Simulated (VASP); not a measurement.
# Ga (C2/c) in VASP: a series of runs

The runs below take Ga through single point, with RPBE.

All numbers are computed with VASP 6.6.1; they aren't measurements. Logs are shortened: lines on timing, memory, paths and dates and some standing lists are left out, and cuts for length are marked.

## Step 1: The cell of the first run

It takes space group C2/c (No. 15, monoclinic). Conventional cell: a = 2.807 Å, b = 6.877 Å, c = 4.080 Å, α = 90.00°, β = 99.27°, γ = 90.00°. Within 3.8 Å of Ga (site symmetry 2) lie 14 Ga at 2.77 to 3.71 Å.

## Step 2: Single point, RPBE (19.43 Å³/atom)

Input file INCAR:

```
PREC = Accurate ; ENCUT = 520
EDIFF = 1E-6 ; ISMEAR = -1
SIGMA = 0.1 ; LREAL = F
LASPH = T ; NELM = 100
ALGO = Normal ; ISIF = 2
LWAVE = F ; LCHARG = T
GGA = RP ; LELF = T
LVHAR = T ; NBANDS = 20
```

Input file KPOINTS:

```
regular mesh
0
Gamma
  15 15 9
```

Input file POSCAR:

```
Ga
1.0
   -2.5275144778      2.3350888755      1.3967271074
    2.3350888755     -2.5275144778      1.3967271074
    2.9813819539      2.9813819539     -1.7491549505
Ga
2
Direct
    0.9891191819      0.0108808181      1.0000000000
    0.7608808181      0.2391191819      0.5000000000
```

Potentials or basis: VASP PAW PBE potentials, release 64 (Ga_d).

Command:

```console
$ cat potpaw_PBE.64/Ga_d/POTCAR > POTCAR
$ mpirun -np 1 vasp_std > vasp.out
```

OUTCAR:

```text
PREC = Accurate
   ENCUT = 520
   EDIFF = 1E-6
   ISMEAR = -1
   LREAL = F
   LASPH = T
   NELM = 100
   ISIF = 2
   GGA = RP

 ion  position               nearest neighbor table
   1  0.989  0.011  0.000-   2 2.77   2 2.77   2 2.77   2 2.77
   2  0.761  0.239  0.500-   1 2.77   1 2.77   1 2.77   1 2.77

  Warning from LATTYP: Got some problem with cell dimensions!
  Tried to take original basis but could not verify dimensions!
  LATTYP: Found a base centered monoclinic cell.
 ALAT       =     2.8066780498
 B/A-ratio  =     2.4501419432
 C/A-ratio  =     1.4537070778
 COS(beta)  =    -0.1610155999

  Lattice vectors:

 A1 = (   2.5275144778,  -2.3350888755,  -1.3967271074)
 A2 = (  -2.3350888755,   2.5275144778,  -1.3967271074)
 A3 = (   2.7889563516,   2.7889563516,   1.0442992643)

Analysis of symmetry for initial positions (statically):
=====================================================================
 Subroutine PRICEL returns:
 Original cell was already a primitive cell.

 Routine SETGRP: Setting up the symmetry group for a
 base centered monoclinic supercell.

 Subroutine GETGRP returns: Found  4 space group operations
 (whereof  2 operations were pure point group operations)
 out of a pool of  4 trial point group operations.

The static configuration has the point symmetry C_2 .
 The point group associated with its full space group is C_2h.

Analysis of symmetry for dynamics (positions and initial velocities):
=====================================================================
 Subroutine PRICEL returns:
 Original cell was already a primitive cell.

 Routine SETGRP: Setting up the symmetry group for a
 base centered monoclinic supercell.

 Subroutine GETGRP returns: Found  4 space group operations
 (whereof  2 operations were pure point group operations)
 out of a pool of  4 trial point group operations.

The dynamic configuration has the point symmetry C_2 .
 The point group associated with its full space group is C_2h.

 Subroutine INISYM returns: Found  4 space group operations
 (whereof  2 operations are pure point group operations),
 and found     1 'primitive' translations

----------------------------------------------------------------------------------------

                                     Primitive cell

  volume of cell :      38.8608

  direct lattice vectors                    reciprocal lattice vectors
    -2.527514478  2.335088875  1.396727107     0.006609163  0.212260319  0.373056443
     2.335088875 -2.527514478  1.396727107     0.212260319  0.006609163  0.373056443
     2.981381954  2.981381954 -1.749154950     0.174770645  0.174770645  0.024077965

  length of vectors
     3.713733446  3.713733446  4.564736548     0.429265924  0.429265924  0.248333052

  position of ions in fractional coordinates (direct lattice)
     0.989119182  0.010880818  0.000000000
     0.760880818  0.239119182  0.500000000

  ion indices of the primitive-cell ions
   primitive index   ion index
                 1           1
                 2           2

----------------------------------------------------------------------------------------

 KPOINTS: regular mesh

Automatic generation of k-mesh.
 Grid dimensions read from file:
 generate k-points for:   15   15    9

 Generating k-lattice:

  Cartesian coordinates                     Fractional coordinates (reciprocal lattice)
     0.000440611  0.014150688  0.024870430     0.066666667 -0.000000000  0.000000000
     0.014150688  0.000440611  0.024870430    -0.000000000  0.066666667  0.000000000
     0.019418961  0.019418961  0.002675329     0.000000000  0.000000000  0.111111111

  Length of vectors
     0.028617728  0.028617728  0.027592561

  Shift w.r.t. Gamma in fractional coordinates (k-lattice)
     0.000000000  0.000000000  0.000000000

 Subroutine IBZKPT returns following result:
 ===========================================

 Found    544 irreducible k-points:

 Following reciprocal coordinates:
            Coordinates               Weight
  0.000000  0.000000  0.000000      1.000000
  0.066667  0.000000 -0.000000      4.000000
  0.133333 -0.000000 -0.000000      4.000000
  0.200000  0.000000 -0.000000      4.000000
  0.266667 -0.000000 -0.000000      4.000000
  0.333333  0.000000 -0.000000      4.000000
[... 16 lines left out ...]
  0.133333  0.133333 -0.000000      2.000000
  0.200000  0.133333 -0.000000      4.000000
 [... further k-points ...]
   k-points           NKPTS =    544   k-points in BZ     NKDIM =    544   number of bands    NBANDS=     20
   number of dos      NEDOS =    301   number of ions     NIONS =      2
   total plane-waves  NPLWV =  28224
   dimension x,y,z NGX =    28 NGY =   28 NGZ =   36
   dimension x,y,z NGXF=    56 NGYF=   56 NGZF=   72
   ions per type =               2
   NGX,Y,Z   is equivalent  to a cutoff of  12.53, 12.53, 13.11 a.u.
   NGXF,Y,Z  is equivalent  to a cutoff of  25.07, 25.07, 26.22 a.u.
 SYSTEM =  unknown system
   PREC   = accura    normal or accurate (medium, high low for compatibility)
   ISTART =      0    job   : 0-new  1-cont  2-samecut
   ICHARG =      2    charge: 1-file 2-atom 10-const
   ISPIN  =      1    spin polarized calculation?
   LNONCOLLINEAR =      F non collinear calculations
   LSORBIT =      F    spin-orbit coupling
   LASPH  =      T    aspherical Exc in radial PAW
   ENCUT  =  520.0 eV  38.22 Ry    6.18 a.u.   6.91  6.91  8.49*2*pi/ulx,y,z
   NELM   =    100;   NELMIN=  2; NELMDL= -5     # of ELM steps
   EDIFF  = 0.1E-05   stopping-criterion for ELM
   LREAL  =      F    real-space projection
   EDIFFG = 0.1E-04   stopping-criterion for IOM
   NSW    =      0    number of steps for IOM
   IBRION =     -1    ionic relax: 0-MD 1-quasi-New 2-CG
   NFREE  =      0    steps in history (QN), initial steepest desc. (CG)
   ISIF   =      2    stress and relaxation
   ISYM   =      2    0-nonsym 1-usesym 2-fastsym
   POTIM  = 0.5000    time-step for ionic-motion
   TEBEG  =    0.0;   TEEND  =   0.0 temperature during run
   PSTRESS=    0.0 pullay stress
   NELECT =      26.0000    total number of electrons
   NUPDOWN=      -1.0000    fix difference up-down
   EMIN   =  10.00;   EMAX   =-10.00  energy-range for DOS
   EFERMI =   0.00;   METHOD = LEGACY
   ISMEAR =    -1;   SIGMA  =   0.10  broadening in eV -4-tet -1-fermi 0-gaus
   EFERMI_NEDOS =   21; number of points for ismear=-14 and -15
   IALGO  =     38    algorithm
   IMIX   =      4    mixing-type and parameters
     AMIX     =   0.40;   BMIX     =  1.00
     AMIX_MAG =   1.60;   BMIX_MAG =  1.00
  volume/ion in A,a.u.               =      19.43       131.12
  Fermi-wavevector in a.u.,A,eV,Ry     =   1.431843  2.705790 27.894304  2.050173
  Thomas-Fermi vector in A             =   2.551535
   LORBIT       =      0    0 simple, 1 ext, 2 COOP (PROOUT), +10 PAW based schemes
   GGA     = RP    functional components
   LHFCALC =     F    Hartree Fock is set to
   AEXX    =    0.0000 exact exchange contribution
   IVDW    =     0    specifies the selected vdW correction
   LEPSILON=     F    determine dielectric tensor
   LRPA    =     F    only Hartree local field effects (RPA)
 non-spin polarized calculation
  energy-cutoff  :      520.00
  volume of cell :       38.86
 maximum number of plane-waves:      1064
   NGX = 13   NGY = 13   NGZ = 17

 number of electron      26.0000002 magnetization

 Free energy of the ion-electron system (eV)
  ---------------------------------------------------
  ext. energy  EPLUGINS =         0.00000000
  ---------------------------------------------------
  free energy    TOTEN  =        -5.03802717 eV

  energy without entropy =       -5.01226134  energy(sigma->0) =       -5.02514426

 E-fermi :   5.3220     XC(G=0): -10.6985

 val. band max:        5.3198364553   @ k =  -0.2000   0.4000   0.4444
 cond. band min:       5.3282486647   @ k =  -0.1333   0.2667   0.4444
 fundamental gap:      0.0084122094
 Fermi energy:         5.3219554049

 k-point     1 :       0.0000    0.0000    0.0000
  band No.  band energies     occupation
      1      -9.7757      2.00000
      2      -9.7242      2.00000
      3      -9.7116      2.00000
      4      -9.7104      2.00000
      5      -9.4703      2.00000
      6      -9.4625      2.00000
[... 12 lines left out ...]
     19      16.6164      0.00000
     20      18.3833      0.00000

 k-point     2 :       0.0667    0.0000   -0.0000
  band No.  band energies     occupation
      1      -9.7752      2.00000
      2      -9.7136      2.00000
      3      -9.7045      2.00000
      4      -9.6893      2.00000
      5      -9.4870      2.00000
      6      -9.4788      2.00000
[... 12 lines left out ...]
     19      15.7108      0.00000
     20      18.8415      0.00000

 k-point     3 :       0.1333   -0.0000   -0.0000
  band No.  band energies     occupation
      1      -9.7668      2.00000
      2      -9.6932      2.00000
      3      -9.6755      2.00000
      4      -9.6395      2.00000
      5      -9.5193      2.00000
      6      -9.5043      2.00000
[... 12 lines left out ...]
     19      15.7084      0.00000
     20      17.2782      0.00000

 k-point     4 :       0.2000    0.0000   -0.0000
  band No.  band energies     occupation
      1      -9.7487      2.00000
      2      -9.6676      2.00000
      3      -9.6408      2.00000
      4      -9.5855      2.00000
      5      -9.5402      2.00000
      6      -9.5325      2.00000
[... 12 lines left out ...]
     19      15.1157      0.00000
     20      15.5581      0.00000

 k-point     5 :       0.2667   -0.0000   -0.0000
  band No.  band energies     occupation
      1      -9.7281      2.00000
      2      -9.6510      2.00000
      3      -9.6252      2.00000
      4      -9.5844      2.00000
      5      -9.5454      2.00000
      6      -9.5095      2.00000
[... 12 lines left out ...]
     19      14.2248      0.00000
     20      14.8178      0.00000
[... 353 lines left out ...]
      6      -9.4731      2.00000
[... 12 lines left out ...]
     19      16.1793      0.00000
     20      19.3369      0.00000

 k-point    22 :      -0.0667    0.0667    0.0000
  band No.  band energies     occupation
      1      -9.7724      2.00000
      2      -9.7310      2.00000
      3      -9.7141      2.00000
      4      -9.6977      2.00000
      5      -9.4739      2.00000
      6      -9.4650      2.00000
[... 12 lines left out ...]
     19      16.9735      0.00000
     20      18.6394      0.00000

 k-point    23 :       0.1333    0.1333   -0.0000
  band No.  band energies     occupation
      1      -9.7338      2.00000
      2      -9.6434      2.00000
      3      -9.6339      2.00000
      4      -9.5896      2.00000
      5      -9.5436      2.00000
      6      -9.5125      2.00000
[... 12 lines left out ...]
     19      12.7268      0.00000
     20      15.5006      0.00000

 k-point    24 :       0.2000    0.1333   -0.0000
  band No.  band energies     occupation
      1      -9.7183      2.00000
      2      -9.6616      2.00000
      3      -9.6163      2.00000
      4      -9.6100      2.00000
      5      -9.5235      2.00000
      6      -9.5186      2.00000
[... 12 lines left out ...]
     19      13.9361      0.00000
     20      14.8609      0.00000

 [... further k-points ...]
[... 5 lines left out ...]
  --------------------------------------------------------------------------------------
  -------------------------------------------------------------------------------------
  Total        0.5751135      0.5751135      0.4769866      0.0677021     -0.0008394     -0.0008394
  in kB       23.7111275     23.7111275     19.6654945      2.7912637     -0.0346090     -0.0346075
  external PRESSURE =      22.3625831 kB  Pullay stress =       0.0000000 kB

 VOLUME and BASIS-vectors are now :
 -----------------------------------------------------------------------------
  energy-cutoff  :      520.00
  volume of cell :       38.86
      direct lattice vectors                 reciprocal lattice vectors
    -2.527514478  2.335088875  1.396727107     0.006609163  0.212260319  0.373056443
     2.335088875 -2.527514478  1.396727107     0.212260319  0.006609163  0.373056443
     2.981381954  2.981381954 -1.749154950     0.174770645  0.174770645  0.024077965

 POSITION                                       TOTAL-FORCE (eV/Angst)
 -----------------------------------------------------------------------------------
     -2.47461      2.28218      1.39673        -0.001597      0.001597      0.000000
      0.12592      2.66304      0.52215         0.001597     -0.001597     -0.000000
 -----------------------------------------------------------------------------------
    total drift:                               -0.000000      0.000000      0.000000

  FREE ENERGIE OF THE ION-ELECTRON SYSTEM (eV)
  ---------------------------------------------------
  free  energy   TOTEN  =        -5.0380271743 eV

  energy  without entropy=       -5.0122613411  energy(sigma->0) =       -5.02514426
```

Wall time 2.6 min (1 thread of Intel Xeon 6975P-C (Granite Rapids), shared host); peak memory 0.44 GiB.

What came out:

- Free energy: -5.0380 eV
- Pressure: 2.2 GPa
- Band gap on the k mesh: zero (bands 13 and 14 overlap by 7.85 eV)

Forces in eV/Å, atoms in the order of the input:
```
Ga  -0.002  0.002  0.000
Ga   0.002 -0.002  0.000
```

Levels at points of the mesh, in eV from the Fermi level:
```csv
k point,band 9,band 10,band 11,band 12,band 13,band 14,band 15,band 16,band 17,band 18
"(0.00, 0.00, 0.00)",-14.72,-14.61,-10.82,-1.72,-1.44,1.27,4.96,9.75,10.40,10.45
```

Caveat: the PAW data sets were made with another functional, which shifts forces and pressure a little.

## Step 3: Single point, RPBE (22.67 Å³/atom)

This run uses another cell than the first one, of 22.67 Å³/atom.

Input file INCAR:

```
SYSTEM = Ga
ALGO = Normal ; EDIFF = 1E-7
ENCUT = 520 ; GGA = RP
ISIF = 2 ; ISMEAR = -1
LASPH = .TRUE. ; LCHARG = .FALSE.
LREAL = .FALSE. ; LWAVE = .FALSE.
NBANDS = 20 ; NELM = 60
PREC = Accurate ; SIGMA = 0.1
```

Input file KPOINTS:

```
k-points
0
G
  15 15 9
  0 0 0
```

Input file POSCAR:

```
Ga
1.0
   -2.6607817217      2.4582101717      1.4703717784
    2.4582101717     -2.6607817217      1.4703717784
    3.1385800864      3.1385800864     -1.8413819432
Ga
2
Direct
    0.9891191819      0.0108808181      1.0000000000
    0.7608808181      0.2391191819      0.5000000000
```

Potentials or basis: VASP PAW PBE potentials, release 64 (Ga_d).

Command:

```console
$ cat potpaw_PBE.64/Ga_d/POTCAR > POTCAR
$ mpirun -np 1 vasp_std > vasp.out
```

Run time: 6.6 min. Hardware: 1 thread of Intel Xeon Platinum 8259CL at 2.50GHz (Skylake/Cascade Lake), shared host; peak memory 0.48 GiB.

The run converged. Its results:

```yaml
Free_energy: -4.9970 eV
Pressure: -3.3 GPa
Largest_force: 0.013 eV/Å
Band_gap_on_the_k_mesh: zero (bands 13 and 14 overlap by 6.70 eV)
```

Forces on the atoms (eV/Å):
```
Ga   0.009 -0.009  0.000
Ga  -0.009  0.009  0.000
```

Stress tensor (GPa, compression positive):
```
-3.20  0.26 -0.09
 0.26 -3.20 -0.09
-0.09 -0.09 -3.62
```

Levels at points of the mesh, in eV from the Fermi level:
| k point | band 9 | band 10 | band 11 | band 12 | band 13 | band 14 | band 15 | band 16 | band 17 | band 18 |
| --- | --- | --- | --- | --- | --- | --- | --- | --- | --- | --- |
| (0.00, 0.00, 0.00) | -14.69 | -14.62 | -9.78 | -1.94 | -1.36 | 1.24 | 4.80 | 8.55 | 9.17 | 9.24 |

Caveat: the cell stands under tension; the PAW data sets were made with another functional, which shifts forces and pressure a little.
